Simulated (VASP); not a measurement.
# SrCoF3 (P1) in VASP: single point with PBE+U

Aim: the single point of SrCoF3 with PBE+U.

Everything below comes from runs of VASP 6.6.1. Logs are shortened: lines on timing, memory, paths and dates and some standing lists are left out, and cuts for length are marked.

## (1) The cell of the first run

The typed cell holds 5 atoms: a = 3.997 Å, b = 4.015 Å, c = 4.026 Å, α = 89.69°, β = 89.99°, γ = 89.58°.

## (2) Single point, PBE+U

Input file POSCAR:

```
SrCoF3
1.0
    3.9972370000      0.0147400000      0.0003730000
    0.0147400000      4.0149680000      0.0109100000
    0.0003730000      0.0109100000      4.0257130000
Sr F Co
1 3 1
Direct
    0.9316990000      0.0146280000      0.0189650000
    0.9701980000      0.5795240000      0.5161640000
    0.5244820000      0.0189520000      0.4832090000
    0.4799090000      0.5007640000      0.0042790000
    0.4879670000      0.4731310000      0.4709860000
```

Input file INCAR.step1:

```
SYSTEM = SrCoF3
PREC = Accurate
ENCUT = 520
EDIFF = 1E-6
ISMEAR = -1
SIGMA = 0.016
LREAL = .False.
LASPH = .True.
NELM = 150
ALGO = Normal
ISIF = 2
LWAVE = .False.
LCHARG = .True.
LMAXMIX = 4
LDAU = .True.
LDAUTYPE = 2
LDAUL = -1 -1 2
LDAUU = 0 0 2.68
LDAUJ = 0 0 0
LDAUPRINT = 1
GGA = PE
NBANDS = 28
```

Input file KPOINTS.step1:

```
Automatic mesh
0
Gamma
  5 5 5
  0.5 0 0.5
```

Input file INCAR.step2:

```
SYSTEM = SrCoF3
PREC = Accurate
ENCUT = 520
EDIFF = 1E-6
ISMEAR = -5
SIGMA = 0.016
LREAL = .False.
LASPH = .True.
NELM = 150
ALGO = Normal
ISIF = 2
LWAVE = .False.
LCHARG = .False.
LMAXMIX = 4
LDAU = .True.
LDAUTYPE = 2
LDAUL = -1 -1 2
LDAUU = 0 0 2.68
LDAUJ = 0 0 0
LDAUPRINT = 1
GGA = PE
LORBIT = 11
NEDOS = 1001
ICHARG = 11
```

Input file KPOINTS.step2:

```
regular mesh
0
Gamma
  8 8 8
  0 0 0
```

Potentials or basis: VASP PAW PBE potentials, release 64 (Sr_sv, F, Co).

Command:

```bash
$ cat potpaw_PBE.64/Sr_sv/POTCAR potpaw_PBE.64/F/POTCAR potpaw_PBE.64/Co/POTCAR > POTCAR
$ cp INCAR.step1 INCAR
$ cp KPOINTS.step1 KPOINTS
$ mpirun -np 1 vasp_std > vasp.out
$ cp INCAR.step2 INCAR
$ cp KPOINTS.step2 KPOINTS
$ mpirun -np 1 vasp_std > vasp.out
```

OUTCAR:

```text
SYSTEM = SrCoF3
   PREC = Accurate
   ENCUT = 520
   EDIFF = 1E-6
   ISMEAR = -5
   LREAL = .False.
   LASPH = .True.
   NELM = 150
   ISIF = 2
   GGA = PE
   LORBIT = 11
   ICHARG = 11

 ion  position               nearest neighbor table
   1  0.932  0.015  0.019-   3 2.48   4 2.65   2 2.65   2 2.68   3 2.70   4 2.75   4 2.95   4 3.00
                             3 3.02   2 3.04   2 3.04   5 3.14   3 3.20   5 3.35   5 3.36   5 3.43
   2  0.970  0.580  0.516-   5 1.99   5 2.12   1 2.65   1 2.68   1 3.04   1 3.04
   3  0.524  0.019  0.483-   5 1.83   5 2.20   1 2.48   1 2.70   1 3.02   1 3.20
   4  0.480  0.501  0.004-   5 1.88   5 2.15   1 2.65   1 2.75   1 2.95   1 3.00
   5  0.488  0.473  0.471-   3 1.83   4 1.88   2 1.99   2 2.12   4 2.15   3 2.20   1 3.14   1 3.35
                             1 3.36   1 3.43   1 3.58   1 3.59   1 3.64   1 3.81

  LATTYP: Found a triclinic cell.
 ALAT       =     4.0150098800
 B/A-ratio  =     0.9955801639
 C/A-ratio  =     1.0026694631
 COS(alpha) =     0.0001959603
 COS(beta)  =     0.0054276743
 COS(gamma) =     0.0073589360

  Lattice vectors:

 A1 = (  -0.0147400000,  -4.0149680000,  -0.0109100000)
 A2 = (  -3.9972370000,  -0.0147400000,  -0.0003730000)
 A3 = (  -0.0003730000,  -0.0109100000,  -4.0257130000)

Analysis of symmetry for initial positions (statically):
=====================================================================
 Subroutine PRICEL returns:
 Original cell was already a primitive cell.

 Routine SETGRP: Setting up the symmetry group for a
 triclinic supercell.

 Subroutine GETGRP returns: Found  1 space group operations
 (whereof  1 operations were pure point group operations)
 out of a pool of  2 trial point group operations.

The static configuration has the point symmetry C_1 .

Analysis of symmetry for dynamics (positions and initial velocities):
=====================================================================
 Subroutine PRICEL returns:
 Original cell was already a primitive cell.

 Routine SETGRP: Setting up the symmetry group for a
 triclinic supercell.

 Subroutine GETGRP returns: Found  1 space group operations
 (whereof  1 operations were pure point group operations)
 out of a pool of  2 trial point group operations.

The dynamic configuration has the point symmetry C_1 .

 Subroutine INISYM returns: Found  1 space group operations
 (whereof  1 operations are pure point group operations),
 and found     1 'primitive' translations

----------------------------------------------------------------------------------------

                                     Primitive cell

  volume of cell :      64.6064

  direct lattice vectors                    reciprocal lattice vectors
     3.997237000  0.014740000  0.000373000     0.250176195 -0.000918406 -0.000020691
     0.014740000  4.014968000  0.010910000    -0.000918406  0.249073193 -0.000674923
     0.000373000  0.010910000  4.025713000    -0.000020691 -0.000674923  0.248405033

  length of vectors
     3.997264195  4.015009880  4.025727801     0.250177882  0.249075801  0.248405951

  position of ions in fractional coordinates (direct lattice)
     0.931699000  0.014628000  0.018965000
     0.970198000  0.579524000  0.516164000
     0.524482000  0.018952000  0.483209000
     0.479909000  0.500764000  0.004279000
     0.487967000  0.473131000  0.470986000

  ion indices of the primitive-cell ions
   primitive index   ion index
                 1           1
                 2           2
                 3           3
                 4           4
                 5           5

----------------------------------------------------------------------------------------

[... 73 lines left out ...]
   EDIFFG = 0.1E-04   stopping-criterion for IOM
   NSW    =      0    number of steps for IOM
   IBRION =     -1    ionic relax: 0-MD 1-quasi-New 2-CG
   NFREE  =      0    steps in history (QN), initial steepest desc. (CG)
   ISIF   =      2    stress and relaxation
   ISYM   =      2    0-nonsym 1-usesym 2-fastsym
   POTIM  = 0.5000    time-step for ionic-motion
   TEBEG  =    0.0;   TEEND  =   0.0 temperature during run
   PSTRESS=    0.0 pullay stress
   NELECT =      40.0000    total number of electrons
   NUPDOWN=      -1.0000    fix difference up-down
   EMIN   =  10.00;   EMAX   =-10.00  energy-range for DOS
   EFERMI =   0.00;   METHOD = LEGACY
   ISMEAR =    -5;   SIGMA  =   0.02  broadening in eV -4-tet -1-fermi 0-gaus
   EFERMI_NEDOS =   21; number of points for ismear=-14 and -15
   IALGO  =     38    algorithm
   IMIX   =      4    mixing-type and parameters
     AMIX     =   0.40;   BMIX     =  1.00
     AMIX_MAG =   1.60;   BMIX_MAG =  1.00
  volume/ion in A,a.u.               =      12.92        87.20
  Fermi-wavevector in a.u.,A,eV,Ry     =   1.395306  2.636747 26.488910  1.946880
  Thomas-Fermi vector in A             =   2.518771
   LORBIT       =     11    0 simple, 1 ext, 2 COOP (PROOUT), +10 PAW based schemes
 LDA+U is selected, type is set to LDAUTYPE =  2
   angular momentum for each species LDAUL =    -1   -1    2
   U (eV)           for each species LDAUU =   0.0  0.0  2.7
   J (eV)           for each species LDAUJ =   0.0  0.0  0.0
   GGA     = PE    functional components
   LHFCALC =     F    Hartree Fock is set to
   AEXX    =    0.0000 exact exchange contribution
   IVDW    =     0    specifies the selected vdW correction
   LEPSILON=     F    determine dielectric tensor
   LRPA    =     F    only Hartree local field effects (RPA)
 non-spin polarized calculation
 Fermi weights with tetrahedron method with Bloechl corrections
  energy-cutoff  :      520.00
  volume of cell :       64.61
 maximum number of plane-waves:      1770
 NGX is ok and might be reduce to    30

atom =   5  type =  3  l = 2

 onsite density matrix

spin component  1

  0.9331  0.0009 -0.0041 -0.0043 -0.0336
  0.0009  0.9470  0.0081  0.0014 -0.0076
 -0.0041  0.0081  0.5162 -0.0001 -0.0664
 -0.0043  0.0014 -0.0001  0.9369 -0.0068
 -0.0336 -0.0076 -0.0664 -0.0068  0.5340

spin component  2

  0.9331  0.0009 -0.0041 -0.0043 -0.0336
  0.0009  0.9470  0.0081  0.0014 -0.0076
 -0.0041  0.0081  0.5162 -0.0001 -0.0664
 -0.0043  0.0014 -0.0001  0.9369 -0.0068
 -0.0336 -0.0076 -0.0664 -0.0068  0.5340

 occupancies and eigenvectors

  o =  0.4567  v = -0.0534  0.0021 -0.7454 -0.0100 -0.6644  0.0000  0.0000  0.0000  0.0000  0.0000      0.0000  0.0000  0.0000  0.0000  0.0000  0.0000  0.0000  0.0000  0.0000  0.0000
  o =  0.4567  v =  0.0000  0.0000  0.0000  0.0000  0.0000 -0.0534  0.0021 -0.7454 -0.0100 -0.6644      0.0000  0.0000  0.0000  0.0000  0.0000  0.0000  0.0000  0.0000  0.0000  0.0000
  o =  0.5903  v =  0.0649  0.0306 -0.6663  0.0151  0.7421  0.0000  0.0000  0.0000  0.0000  0.0000      0.0000  0.0000  0.0000  0.0000  0.0000  0.0000  0.0000  0.0000  0.0000  0.0000
  o =  0.5903  v =  0.0000  0.0000  0.0000  0.0000  0.0000  0.0649  0.0306 -0.6663  0.0151  0.7421      0.0000  0.0000  0.0000  0.0000  0.0000  0.0000  0.0000  0.0000  0.0000  0.0000
  o =  0.9323  v =  0.0000  0.0000  0.0000  0.0000  0.0000 -0.7432  0.1436 -0.0011 -0.6496  0.0712      0.0000  0.0000  0.0000  0.0000  0.0000  0.0000  0.0000  0.0000  0.0000  0.0000
  o =  0.9323  v = -0.7432  0.1436 -0.0011 -0.6496  0.0712  0.0000  0.0000  0.0000  0.0000  0.0000      0.0000  0.0000  0.0000  0.0000  0.0000  0.0000  0.0000  0.0000  0.0000  0.0000
  o =  0.9402  v =  0.6575  0.0219  0.0008 -0.7520 -0.0424  0.0000  0.0000  0.0000  0.0000  0.0000      0.0000  0.0000  0.0000  0.0000  0.0000  0.0000  0.0000  0.0000  0.0000  0.0000
  o =  0.9402  v =  0.0000  0.0000  0.0000  0.0000  0.0000  0.6575  0.0219  0.0008 -0.7520 -0.0424      0.0000  0.0000  0.0000  0.0000  0.0000  0.0000  0.0000  0.0000  0.0000  0.0000
  o =  0.9477  v =  0.0915  0.9889  0.0223  0.1105 -0.0309  0.0000  0.0000  0.0000  0.0000  0.0000      0.0000  0.0000  0.0000  0.0000  0.0000  0.0000  0.0000  0.0000  0.0000  0.0000
  o =  0.9477  v =  0.0000  0.0000  0.0000  0.0000  0.0000  0.0915  0.9889  0.0223  0.1105 -0.0309      0.0000  0.0000  0.0000  0.0000  0.0000  0.0000  0.0000  0.0000  0.0000  0.0000

 number of electron      39.9999980 magnetization

 Free energy of the ion-electron system (eV)
  ---------------------------------------------------
  ext. energy  EPLUGINS =         0.00000000
  ---------------------------------------------------
  free energy    TOTEN  =       -22.28264749 eV

  energy without entropy =      -22.28264749  energy(sigma->0) =      -22.28264749

 E-fermi :   6.9813     XC(G=0): -10.4719

 val. band max:        7.0233829607   @ k =  -0.2500   0.2500   0.2500
 cond. band min:       6.8831492852   @ k =  -0.1250   0.1250   0.0000
 fundamental gap:     -0.1402336756
 Fermi energy:         6.9813143553

 k-point     1 :       0.0000    0.0000    0.0000
  band No.  band energies     occupation
      1     -31.0756      2.00000
      2     -20.3541      2.00000
      3     -19.8061      2.00000
      4     -19.3700      2.00000
      5     -13.0101      2.00000
      6     -13.0043      2.00000
[... 637 lines left out ...]
     23       8.9643      0.00000
     24       9.4364      0.00000

 [... further k-points ...]

------------------------ aborting loop because EDIFF is reached ----------------------------------------

  FORCE on cell =-STRESS in cart. coord.  units (eV):
  Direction    XX          YY          ZZ          XY          YZ          ZX
  --------------------------------------------------------------------------------------
  -------------------------------------------------------------------------------------
  Total        5.5335945      5.3196100      5.3105586     -0.8152606     -0.3568818     -0.1516139
  in kB      137.2278309    131.9212197    131.6967534    -20.2176813     -8.8503258     -3.7598787
  external PRESSURE =     133.6152680 kB  Pullay stress =       0.0000000 kB

 VOLUME and BASIS-vectors are now :
 -----------------------------------------------------------------------------
  energy-cutoff  :      520.00
  volume of cell :       64.61
      direct lattice vectors                 reciprocal lattice vectors
     3.997237000  0.014740000  0.000373000     0.250176195 -0.000918406 -0.000020691
     0.014740000  4.014968000  0.010910000    -0.000918406  0.249073193 -0.000674923
     0.000373000  0.010910000  4.025713000    -0.000020691 -0.000674923  0.248405033

 POSITION                                       TOTAL-FORCE (eV/Angst)
 -----------------------------------------------------------------------------------
      3.72444      0.07267      0.07685         0.289884     -0.191974     -0.277761
      3.88685      2.34670      2.08461         0.902651      0.031006      0.065589
      2.09694      0.08909      1.94566        -0.322493     -2.202419      0.090272
      1.92569      2.01767      0.02287        -0.019292     -0.049670     -1.679540
      1.95767      1.91194      1.90140        -0.850749      2.413057      1.801439
 -----------------------------------------------------------------------------------
    total drift:                               -0.006970      0.010472     -0.004225

  FREE ENERGIE OF THE ION-ELECTRON SYSTEM (eV)
  ---------------------------------------------------
  free  energy   TOTEN  =       -22.2826474879 eV

  energy  without entropy=      -22.2826474879  energy(sigma->0) =      -22.28264749

 total charge

# of ion       s       p       d       tot
------------------------------------------
    1        2.000   5.766   0.159   7.926
    2        1.746   4.344   0.000   6.090
    3        1.741   4.370   0.000   6.111
    4        1.742   4.347   0.000   6.090
    5        0.280   0.360   7.712   8.351
--------------------------------------------------
tot          7.509  19.188   7.871  34.568
```

It took 4.7 min on 1 thread of AMD EPYC 7R13 (Zen 3), shared host; peak memory 0.45 GiB.

Results:

```yaml
Valence_electrons_inside_the_program's_atomic_spheres: Sr 7.93; F 6.09, 6.11 (each value once); Co 8.35
```

Eigenvalues of the final occupation matrices:
| site | spin | trace | eigenvalues |
| --- | --- | --- | --- |
| site 5 d | 1 | 3.87 | 0.46 0.59 0.93 0.94 0.95 |
| site 5 d | 2 | 3.87 | 0.46 0.59 0.93 0.94 0.95 |

Caveat: the run has no spin polarisation; U without spin polarisation on a metal has little footing. Spin polarisation is off, so any magnetic state and its effect on volume and gap are missing.
